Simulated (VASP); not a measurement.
A run of VASP 6.6.1 is set up as follows.

Contents of INCAR:

```
PREC = Accurate
ENCUT = 600
EDIFF = 1E-7
ISMEAR = 0
SIGMA = 0.02
LREAL = False
LASPH = True
NELM = 60
ALGO = Normal
ISIF = 3
LWAVE = False
LCHARG = False
GGA = PE
IBRION = 2
NSW = 80
EDIFFG = -0.003
PSTRESS = 150.0
```

Contents of KPOINTS:

```
Automatic mesh
0
Gamma
  9 9 9
```

File POSCAR:

```
I
1.0
    3.1712204766     -2.0610997646      0.0000000000
    3.1712204766      2.0610997646      0.0000000000
    0.0000000000      0.0000000000      9.3083481756
I
4
Direct
    0.8053268329      0.1946731671      0.8762797776
    0.3053268329      0.6946731671      0.6237202224
    0.1946731671      0.8053268329      0.1237202224
    0.6946731671      0.3053268329      0.3762797776
```

Potentials or basis: VASP PAW PBE potentials, release 64 (I).

Launch:

```bash
$ cat potpaw_PBE.64/I/POTCAR > POTCAR
$ mpirun -np 1 vasp_std > vasp.out
```

(1) Predict the relaxed cell.

(2) Predict the relaxed volume.

(3) Estimate the space group after relaxing (to 0.1 Å).

Results:

(1) a = 3.652 Å, b = 3.652 Å, c = 9.184 Å, α = 90.00°, β = 90.00°, γ = 66.67°.

(2) 28.12 Å³/atom.

(3) Cmce (No. 64).

Caveat: the cell is relaxed towards a set pressure, so the run minimises the enthalpy, not the energy.

Cost: the PBE cell relaxation behind this (4 atoms in its input) needed 45 min of wall time on one MPI rank of AMD EPYC 9755. The host was shared with other jobs.
